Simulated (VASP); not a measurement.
# MoS2 in VASP: settings compared

MoS2 is run at these levels: HSE06, r2SCAN; tasks: single point.

All numbers are computed with VASP 6.6.1; they aren't measurements. Logs are shortened: lines on timing, memory, paths and dates and some standing lists are left out, and cuts for length are marked.

## Step 1: The cell of the first run

The cell holds a slab with vacuum, 3 atoms: a = 3.184 Å, b = 3.184 Å, c = 30.573 Å, α = 90.00°, β = 90.00°, γ = 120.00°.

## Step 2: Single point, HSE06

POSCAR

```
MoS2
1.0
    3.1838783405      0.0000000000      0.0000000000
   -1.5919391702      2.7573195254      0.0000000000
    0.0000000000      0.0000000000     30.5725179208
Mo S
1 2
Direct
    0.3333333333      0.6666666667      0.2943820337
    0.6666666667      0.3333333333      0.3451609968
    0.6666666667      0.3333333333      0.2436030705
```

INCAR.step1

```
SYSTEM = MoS2
ALGO = Normal
DIPOL = 0.5 0.5 0.294
EDIFF = 1E-5
ENCUT = 520
GGA = PE
IDIPOL = 3
ISIF = 2
ISMEAR = 0
LASPH = .TRUE.
LCHARG = .FALSE.
LDIPOL = .TRUE.
LREAL = .FALSE.
LWAVE = .TRUE.
NBANDS = 20
NELM = 60
PREC = Accurate
SIGMA = 0.01
```

INCAR.step2

```
SYSTEM = MoS2
ALGO = Normal
DIPOL = 0.5 0.5 0.294
EDIFF = 1E-6
ENCUT = 520
GGA = PE
HFSCREEN = 0.2079
IDIPOL = 3
ISIF = 2
ISMEAR = 0
ISTART = 1
LASPH = .TRUE.
LCHARG = .FALSE.
LDIPOL = .TRUE.
LHFCALC = .TRUE.
LREAL = .FALSE.
LWAVE = .FALSE.
NBANDS = 20
NELM = 60
PREC = Accurate
PRECFOCK = Normal
SIGMA = 0.01
```

KPOINTS

```
k-points
0
G
  6 6 1
  0 0 0
```

Potentials or basis: VASP PAW PBE potentials, release 64 (Mo_sv, S).

Started as:

```
> cat potpaw_PBE.64/Mo_sv/POTCAR potpaw_PBE.64/S/POTCAR > POTCAR
> cp INCAR.step1 INCAR
> mpirun -np 1 vasp_std > vasp.out
> cp INCAR.step2 INCAR
> mpirun -np 1 vasp_std > vasp.out
```

OUTCAR:

```text
SYSTEM = MoS2
   EDIFF = 1E-6
   ENCUT = 520
   GGA = PE
   HFSCREEN = 0.2079
   ISIF = 2
   ISMEAR = 0
   ISTART = 1
   LASPH = .TRUE.
   LHFCALC = .TRUE.
   LREAL = .FALSE.
   NELM = 60
   PREC = Accurate
   PRECFOCK = Normal

 ion  position               nearest neighbor table
   1  0.333  0.667  0.294-   2 2.41   2 2.41   2 2.41   3 2.41   3 2.41   3 2.41
   2  0.667  0.333  0.345-   1 2.41   1 2.41   1 2.41
   3  0.667  0.333  0.244-   1 2.41   1 2.41   1 2.41

  LATTYP: Found a hexagonal cell.
 ALAT       =     3.1838783405
 C/A-ratio  =     9.6022883575

  Lattice vectors:

 A1 = (   3.1838783405,   0.0000000000,   0.0000000000)
 A2 = (  -1.5919391702,   2.7573195254,   0.0000000000)
 A3 = (   0.0000000000,   0.0000000000,  30.5725179208)

Analysis of symmetry for initial positions (statically):
=====================================================================
 Subroutine PRICEL returns:
 Original cell was already a primitive cell.

 Routine SETGRP: Setting up the symmetry group for a
 hexagonal supercell.

 Subroutine GETGRP returns: Found 12 space group operations
 (whereof  6 operations were pure point group operations)
 out of a pool of 24 trial point group operations.

The static configuration has the point symmetry C_3v.
 The point group associated with its full space group is D_3h.

Analysis of symmetry for dynamics (positions and initial velocities):
=====================================================================
 Subroutine PRICEL returns:
 Original cell was already a primitive cell.

 Routine SETGRP: Setting up the symmetry group for a
 hexagonal supercell.

 Subroutine GETGRP returns: Found 12 space group operations
 (whereof  6 operations were pure point group operations)
 out of a pool of 24 trial point group operations.

The dynamic configuration has the point symmetry C_3v.
 The point group associated with its full space group is D_3h.

 Subroutine INISYM returns: Found 12 space group operations
 (whereof  6 operations are pure point group operations),
 and found     1 'primitive' translations

----------------------------------------------------------------------------------------

                                     Primitive cell

  volume of cell :     268.3952

[... 80 lines left out ...]
   POTIM  = 0.5000    time-step for ionic-motion
   TEBEG  =    0.0;   TEEND  =   0.0 temperature during run
   PSTRESS=    0.0 pullay stress
   NELECT =      26.0000    total number of electrons
   NUPDOWN=      -1.0000    fix difference up-down
   EMIN   =  10.00;   EMAX   =-10.00  energy-range for DOS
   EFERMI =   0.00;   METHOD = LEGACY
   ISMEAR =     0;   SIGMA  =   0.01  broadening in eV -4-tet -1-fermi 0-gaus
   EFERMI_NEDOS =   21; number of points for ismear=-14 and -15
   IALGO  =     38    algorithm
   IMIX   =      1    mixing-type and parameters
     AMIX     =   0.40;   BMIX     =  1.00
     AMIX_MAG =   1.60;   BMIX_MAG =  1.00
  volume/ion in A,a.u.               =      89.47       603.74
  Fermi-wavevector in a.u.,A,eV,Ry     =   0.751867  1.420823  7.691428  0.565304
  Thomas-Fermi vector in A             =   1.848947
   LORBIT       =      0    0 simple, 1 ext, 2 COOP (PROOUT), +10 PAW based schemes
   GGA     = PE    functional components
   LHFCALC =     T    Hartree Fock is set to
   PRECFOCK=normal    Normal, Fast or Accurate (Low or Medium for compatibility)
   ENCUT4O =  -1.0   cutoff for four orbital integrals eV
   NKREDX  =     1    reduce k-point grid by
   NKREDY  =     1    reduce k-point grid by
   NKREDZ  =     1    reduce k-point grid by
   AEXX    =    0.2500 exact exchange contribution
   HFSCREEN=    0.2079 screening length (either q_TF or 0.3 A-1)
   HFSCREENC=   0.2079 screening length for correlation (either q_TF or 0.3 A-1)
   ENCUTFOCK=  -1.0 apply spherical cutoff to Coloumb kernel
   IVDW    =     0    specifies the selected vdW correction
   LEPSILON=     F    determine dielectric tensor
   LRPA    =     F    only Hartree local field effects (RPA)
 non-spin polarized calculation
 Gauss-broadening in eV      SIGMA  =   0.01
  energy-cutoff  :      520.00
  volume of cell :      268.40
 maximum number of plane-waves:      7261
 NGX is ok and might be reduce to    24
  NGX = 18; NGY = 18; NGZ =180

 number of electron      25.9999999 magnetization

 dipolmoment           0.000000      0.000000     -0.000004 electrons x Angstroem

 Free energy of the ion-electron system (eV)
  ---------------------------------------------------
  ext. energy  EPLUGINS =         0.00000000
  ---------------------------------------------------
  free energy    TOTEN  =       -26.16394395 eV

  energy without entropy =      -26.16394395  energy(sigma->0) =      -26.16394395

 E-fermi :  -3.7545     XC(G=0):  -2.0543

 val. band max:       -3.8050768179   @ k =   0.3333   0.3333   0.0000
 cond. band min:      -1.6870023068   @ k =   0.3333   0.3333   0.0000
 fundamental gap:      2.1180745110
 Fermi energy:        -3.7544979632

 k-point     1 :       0.0000    0.0000    0.0000
  band No.  band energies     occupation
      1     -68.6883      2.00000
      2     -41.4107      2.00000
      3     -41.1700      2.00000
      4     -41.1700      2.00000
      5     -19.5087      2.00000
      6     -18.0285      2.00000
[... 150 lines left out ...]
     19       4.7940      0.00000
     20       6.7138      0.00000

------------------------ aborting loop because EDIFF is reached ----------------------------------------

 vacuum level on the upper side and lower side of the slab       (xc-potential included)         0.001         0.001

  FORCE on cell =-STRESS in cart. coord.  units (eV):
  Direction    XX          YY          ZZ          XY          YZ          ZX
  --------------------------------------------------------------------------------------
  -------------------------------------------------------------------------------------
  Total       -1.4324924     -1.4324924     -1.1031687     -0.0000000     -0.0000000     -0.0000000
  in kB       -8.5512210     -8.5512210     -6.5853330     -0.0000000     -0.0000000     -0.0000000
  external PRESSURE =      -7.8959250 kB  Pullay stress =       0.0000000 kB

 VOLUME and BASIS-vectors are now :
 -----------------------------------------------------------------------------
  energy-cutoff  :      520.00
  volume of cell :      268.40
      direct lattice vectors                 reciprocal lattice vectors
     3.183878341  0.000000000  0.000000000     0.314082353  0.181335531  0.000000000
    -1.591939170  2.757319525  0.000000000     0.000000000  0.362671062  0.000000000
     0.000000000  0.000000000 30.572517921     0.000000000  0.000000000  0.032709115

 POSITION                                       TOTAL-FORCE (eV/Angst)
 -----------------------------------------------------------------------------------
     -0.00000      1.83821      9.00000         0.000000     -0.000000      0.000000
      1.59194      0.91911     10.55244         0.000000      0.000000     -0.343078
      1.59194      0.91911      7.44756        -0.000000     -0.000000      0.343078
 -----------------------------------------------------------------------------------
    total drift:                               -0.000000     -0.000000      0.000004

  FREE ENERGIE OF THE ION-ELECTRON SYSTEM (eV)
  ---------------------------------------------------
  free  energy   TOTEN  =       -26.1639439451 eV

  energy  without entropy=      -26.1639439451  energy(sigma->0) =      -26.16394395

 vacuum level on the upper side and lower side of the slab         2.547         2.548
```

OUTCAR.step1:

```text
SYSTEM = MoS2
   EDIFF = 1E-5
   ENCUT = 520
   GGA = PE
   ISIF = 2
   ISMEAR = 0
   LASPH = .TRUE.
[... 376 lines left out ...]
      1.59194      0.91911     10.55244        -0.000000      0.000000      0.190166
      1.59194      0.91911      7.44756        -0.000000      0.000000     -0.190166
 -----------------------------------------------------------------------------------
    total drift:                                0.000000     -0.000000      0.000110

  FREE ENERGIE OF THE ION-ELECTRON SYSTEM (eV)
  ---------------------------------------------------
  free  energy   TOTEN  =       -21.8495217440 eV

  energy  without entropy=      -21.8495217440  energy(sigma->0) =      -21.84952174

 vacuum level on the upper side and lower side of the slab         2.538         2.538
```

Wall time 56 min (1 thread of AMD EPYC 7R43 (Zen 3), shared host); peak memory 0.47 GiB.

What came out:

```
Free energy            : -26.1639 eV
Largest force          : 0.343 eV/Å
Band gap on the k mesh : 2.12 eV
```

Forces in eV/Å, atoms in the order of the input:
```
Mo   0.000  0.000  0.000
S    0.000  0.000 -0.343
S    0.000  0.000  0.343
```

Levels at points of the mesh, in eV from the valence-band top:
| k point | band 11 | band 12 | band 13 | band 14 | band 15 | band 16 |
| --- | --- | --- | --- | --- | --- | --- |
| (0.00, 0.00, 0.00) | -1.73 | -1.73 | 0.00 | 3.51 | 3.51 | 3.78 |
| (0.50, 0.00, 0.00) | -2.20 | -1.22 | -0.78 | 2.89 | 3.46 | 4.78 |

Caveat: the PAW data sets were made with another functional, which shifts forces and pressure a little.

## Step 3: Single point, r2SCAN (shear xy strain -1.5%)

POSCAR

```
MoS2
1.0
    3.1838783405     -0.0238790876      0.0000000000
   -1.6126190667      2.7692590692      0.0000000000
    0.0000000000      0.0000000000     30.5725179208
Mo S
1 2
Direct
    0.3342359099      0.6667023894      0.2943820337
    0.6662153784      0.3333154719      0.3451564738
    0.6662153784      0.3333154719      0.2436075936
```

INCAR.step1

```
SYSTEM = MoS2
ALGO = Normal
DIPOL = 0.5 0.5 0.294
EDIFF = 1E-4
ENCUT = 520
GGA = PE
IDIPOL = 3
ISMEAR = 0
LASPH = .True.
LCHARG = .False.
LDIPOL = .True.
LREAL = .False.
LWAVE = .True.
NBANDS = 20
NELM = 80
PREC = Accurate
SIGMA = 0.01
```

INCAR.step2

```
SYSTEM = MoS2
ALGO = Normal
DIPOL = 0.5 0.5 0.294
EDIFF = 1E-7
ENCUT = 520
IDIPOL = 3
ISIF = 2
ISMEAR = 0
ISTART = 1
LASPH = .True.
LCHARG = .True.
LDIPOL = .True.
LELF = .True.
LMIXTAU = .True.
LREAL = .False.
LVACPOTAV = .True.
LVHAR = .True.
LWAVE = .False.
METAGGA = R2SCAN
NBANDS = 20
NELM = 80
PREC = Accurate
SIGMA = 0.01
```

KPOINTS

```
k-points
0
Gamma
  12 12 1
  0 0 0
```

Potentials or basis: VASP PAW PBE potentials, release 64 (Mo_sv, S).

Started as:

```
> cat potpaw_PBE.64/Mo_sv/POTCAR potpaw_PBE.64/S/POTCAR > POTCAR
> cp INCAR.step1 INCAR
> mpirun -np 1 vasp_std > vasp.out
> cp INCAR.step2 INCAR
> mpirun -np 1 vasp_std > vasp.out
```

Wall time 20 min (1 thread of Intel Xeon 6975P-C (Granite Rapids), shared host); peak memory 0.63 GiB.

Results (log left out):

```yaml
Free_energy: -44.9979 eV
Band_gap_on_the_k_mesh: 1.69 eV (least direct gap 1.77 eV)
Ionisation_potential_of_the_upper_face: 6.09 eV
```

Forces on the atoms (eV/Å):
```
Mo   0.000  0.000  0.000
S    0.000  0.000  0.003
S    0.000  0.000 -0.003
```

Levels at points of the mesh, in eV from the valence-band top:
```tsv
k point	band 9	band 10	band 11	band 12	band 13	band 14	band 15	band 16	band 17	band 18
(0.00, 0.00, 0.00)	-2.78	-1.92	-1.76	-1.66	0.00	2.84	2.93	3.08	3.22	5.98
(0.50, 0.00, 0.00)	-4.31	-3.53	-2.01	-1.25	-0.65	2.33	2.87	4.13	4.50	6.62
(0.00, 0.50, 0.00)	-4.32	-3.43	-2.03	-1.17	-0.70	2.31	2.87	4.16	4.53	6.58
(0.50, 0.50, 0.00)	-4.33	-3.34	-2.07	-1.09	-0.75	2.32	2.84	4.18	4.56	6.54
```

Caveat: the cell differs from its parent crystal (shear xy strain -1.5%); the PAW data sets were made with another functional, which shifts forces and pressure a little.
